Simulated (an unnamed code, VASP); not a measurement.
**Ru: VASP beside the unnamed code**

File INCAR:

```
SYSTEM = Ru
PREC = Accurate
ENCUT = 520
EDIFF = 1E-7
ISMEAR = -1
SIGMA = 0.1
LREAL = .FALSE.
LASPH = .TRUE.
NELM = 80
ALGO = Normal
ISIF = 2
LWAVE = .FALSE.
LCHARG = .TRUE.
GGA = CA
LELF = .TRUE.
LVHAR = .TRUE.
NBANDS = 36
```

Contents of KPOINTS:

```
regular mesh
0
G
  15 15 4
  0 0 0
```

File POSCAR:

```
Ru
1.0
    2.6640328385      0.0000000000      0.0000000000
   -1.3320164193      2.3071201147      0.0000000000
    0.0000000000      0.0000000000      8.5544096839
Ru
4
Direct
    0.0000000000      0.0000000000      1.0000000000
    0.0000000000      0.0000000000      0.5000000000
    0.3333333333      0.6666666667      0.2500000000
    0.6666666667      0.3333333333      0.7500000000
```

Input for the unnamed code:

```yaml
crystal:
  lattice:
    - [2.6640328385, 0.0, 0.0]
    - [-1.3320164193, 2.3071201147, 0.0]
    - [0.0, 0.0, 8.5544096839]
  atoms:
    - { symbol: Ru, position: [0.0, 0.0, 1.0] }
    - { symbol: Ru, position: [0.0, 0.0, 0.5] }
    - { symbol: Ru, position: [0.3333333333, 0.6666666667, 0.25] }
    - { symbol: Ru, position: [0.6666666667, 0.3333333333, 0.75] }
hamiltonian:
  xc: lda
  pseudopotentials:
    kind: paw
    paw:
      Ru: "pseudopotentials/Ru.paw"
basis:
  ecutwfc: 420
  fft_grid_basis: typed
kpoints:
  mp_grid: { grid: [15, 15, 4], shift: [0, 0, 0] }
magnetization:
  spin_polarized: false
scf:
  occupations: { method: fermi_dirac, width: 0.1 }
  lower_state_search: "off"
output:
  stress: true
```

Alike in both runs: task single point; functional LDA; k mesh 15 × 15 × 4; occupations fermi-dirac, width 0.1 eV; no spin polarisation.

|  | VASP | unnamed code |
| --- | --- | --- |
| version | VASP 6.6.1 | unnamed code |
| potentials or method | VASP PAW LDA potentials, release 64 (Ru_pv), cutoff 520 eV | plane waves (420 eV) with PAW, scalar-relativistic |
| valence electrons in the cell | 56 | 64 |

```tsv
	VASP	unnamed code	unnamed code less VASP
pressure (GPa)	0.8	-0.1	-0.98
traceless stress, the component that is largest in VASP (GPa)	0.99	0.96	-0.029
```

LDA's correlation is that of Perdew and Zunger in VASP and of Perdew and Wang (1992) in the unnamed code. VASP's potentials hold 56 valence electrons a cell and the unnamed code's 64, so a difference there can come from the potentials and not from the codes.
